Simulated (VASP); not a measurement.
# Au: single point with PBE

The system is Au.

```
CELL_PARAMETERS angstrom
2.72990 0.00000 0.00000
0.00000 2.72990 0.00000
0.00000 0.00000 2.72990
ATOMIC_POSITIONS crystal
Au 0.00000 0.00000 0.00000
```

This isn't the form of Au at room conditions, which is fcc.

```yaml
Program: VASP 6.6.1
Task: single point
Functional: PBE
Potentials_or_basis: VASP PAW PBE potentials, release 64 (Au)
Cutoff: 500 eV
k_mesh: 16 × 16 × 16
Occupations: gaussian, width 0.1 eV
Spin: no spin polarisation
```

* Pressure: 2.1 GPa
* Band gap on the k mesh: zero (an odd number of electrons rules out a gap without spin polarisation)

Levels at points of the mesh, in eV from the Fermi level:
```csv
k point,band 3,band 4,band 5,band 6,band 7,band 8
"(0.00, 0.00, 0.00)",-5.68,-1.38,-1.38,-1.38,14.01,14.01
"(0.50, 0.00, 0.00)",-2.85,-2.85,-1.24,-0.44,2.19,16.42
"(0.50, 0.50, 0.00)",-2.59,-2.59,-0.20,3.90,3.90,6.63
"(0.50, 0.50, 0.50)",-4.94,-0.10,-0.10,8.56,8.56,8.56
```

Run time: 23 s on 1 thread of Intel(R) Xeon(R) Processor (Emerald Rapids), on a shared host, peak memory 0.15 GiB.

Caveat: spin-orbit coupling is left out, which moves the levels of the heavy elements.
